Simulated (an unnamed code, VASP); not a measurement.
## Mg7Te: VASP beside the unnamed code

INCAR

```
SYSTEM = Mg7Te
ALGO = Normal ; EDIFF = 1E-6
EDIFFG = -0.08 ; ENCUT = 600
GGA = PE ; IBRION = 2
ISIF = 3 ; ISMEAR = 0
LASPH = .True. ; LCHARG = .False.
LREAL = .False. ; LWAVE = .False.
NELM = 100 ; NSW = 36
PREC = Accurate ; SIGMA = 0.2
```

KPOINTS

```
k-points
0
Gamma
  4 4 4
  0 0 0
```

Contents of POSCAR:

```
Mg7Te
1.0
   -3.3200000000      3.3200000000      3.3200000000
    3.3200000000     -3.3200000000      3.3200000000
    3.3200000000      3.3200000000     -3.3200000000
Mg Te
7 1
Direct
    0.0000000000      0.5000000000      0.0000000000
    0.5000000000      0.5000000000      0.0000000000
    0.5000000000      0.0000000000      0.0000000000
    0.5000000000      0.0000000000      0.5000000000
    0.5000000000      0.5000000000      0.5000000000
    0.0000000000      0.5000000000      0.5000000000
    0.0000000000      0.0000000000      0.5000000000
    0.0000000000      0.0000000000      0.0000000000
```

Input for the unnamed code:

```yaml
crystal:
  lattice:
    - [-3.32, 3.32, 3.32]
    - [3.32, -3.32, 3.32]
    - [3.32, 3.32, -3.32]
  atoms:
    - { symbol: Mg, position: [0.0, 0.5, 0.0] }
    - { symbol: Mg, position: [0.5, 0.5, 0.0] }
    - { symbol: Mg, position: [0.5, 0.0, 0.0] }
    - { symbol: Mg, position: [0.5, 0.0, 0.5] }
    - { symbol: Mg, position: [0.5, 0.5, 0.5] }
    - { symbol: Mg, position: [0.0, 0.5, 0.5] }
    - { symbol: Mg, position: [0.0, 0.0, 0.5] }
    - { symbol: Te, position: [0.0, 0.0, 0.0] }
basis:
  ecutwfc: 420
kpoints:
  mp_grid: { grid: [4, 4, 4] }
hamiltonian:
  xc: pbe
scf:
  occupations: { method: gaussian, width: 0.2 }
  lower_state_search: "off"
output:
  forces: true
  stress: true
  eigenvalues: true
relax:
  adjacent_minimum: "off"
  f_tol: 0.08
  max_steps: 16
  cell: { stress_tol: 0.8 }
```

Alike in both runs: task relaxation of cell and atoms; functional PBE; k mesh 4 × 4 × 4; occupations gaussian, width 0.2 eV; no spin polarisation.

|  | VASP | unnamed code |
| --- | --- | --- |
| version | VASP 6.6.1 | unnamed code |
| potentials or method | VASP PAW PBE potentials, release 64 (Mg, Te), cutoff 600 eV | scalar-relativistic, plane waves, PAW |
| valence electrons in the cell | 20 | 86 |

VASP gave:

- gap on the k mesh at the Fermi level, each at its own relaxed structure (eV): none
- relaxed volume (Å³/atom): 24.03
- relaxed length of the cell vector where the two differ most in proportion (Å): 6.297

Q: Estimate the unnamed code's values.

A: gap on the k mesh at the Fermi level, each at its own relaxed structure (eV): none; relaxed volume (Å³/atom): 23.81; relaxed length of the cell vector where the two differ most in proportion (Å): 6.278.

A gap of «none» marks a metal or a gap that the smearing closes. VASP's potentials hold 20 valence electrons a cell and the unnamed code's 86, so a difference there can come from the potentials and not from the codes.

Neither program's run includes spin-orbit coupling. Noted on VASP's run: the volume moved by over 15 %.

Time and hardware:

- unnamed code: 9.4 s of wall time on 1 thread of an Intel Xeon 6975P-C (Granite Rapids), started by `dft run input.yaml --threads 1 --pin off --max-ram 2560MiB --backend cpu --events-out ev --progress --plain --runs-dir out`.

Each run was timed once on a shared host, so it is rough. The unnamed code's time covers its whole relaxation, of 5 steps. The unnamed code was a development build. These times show the scale of the cost.
